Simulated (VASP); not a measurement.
Here is a VASP 6.6.1 calculation.

INCAR

```
PREC     = Accurate       # precision mode
ENCUT    = 400            # plane-wave cutoff, eV
EDIFF    = 1E-8           # SCF threshold, eV
ISMEAR   = -1             # smearing method
SIGMA    = 0.03           # smearing width, eV
LREAL    = False          # projectors in reciprocal space
LASPH    = True           # aspherical terms in the spheres
NELM     = 120            # most SCF steps
ALGO     = Normal         # electronic algorithm
ISIF     = 2              # what is computed and relaxed
LWAVE    = False          # write WAVECAR
LCHARG   = False          # write CHGCAR
GGA      = PE             # functional
LEFG     = True         
NBANDS   = 26             # bands
GGA_COMPAT= False
```

KPOINTS

```
regular mesh
0
Gamma
  8 8 5
```

Contents of POSCAR:

```
ZnS
1.0
    3.8109987816      0.0000000000      0.0000000000
   -1.9054993908      3.3004217586      0.0000000000
    0.0000000000      0.0000000000      6.1716600000
Zn S
2 2
Direct
    0.3333333333      0.6666666667      0.0000000000
    0.6666666667      0.3333333333      0.5000000000
    0.3333333333      0.6666666667      0.3850000000
    0.6666666667      0.3333333333      0.8850000000
```

Potentials or basis: VASP PAW PBE potentials, release 64 (Zn, S).

Command:

```bash
$ cat potpaw_PBE.64/Zn/POTCAR potpaw_PBE.64/S/POTCAR > POTCAR
$ mpirun -np 1 vasp_std > vasp.out
```

(1) What does it give for the largest force?

(2) Predict the band gap on the k mesh.

Results:

(1) 0.277 eV/Å.

(2) 2.28 eV.

Caveat: the cell differs from its parent crystal (zz strain of -1 %); without QUAD_EFG the Cq values of the log hold for a quadrupole moment of 1 mb, not for the nuclei.

Cost: the VASP run behind this (4 atoms in its input) took 42 s of wall time on one MPI rank of Intel Xeon Platinum 8375C (Ice Lake). The host was shared with other jobs, which can slow a run.
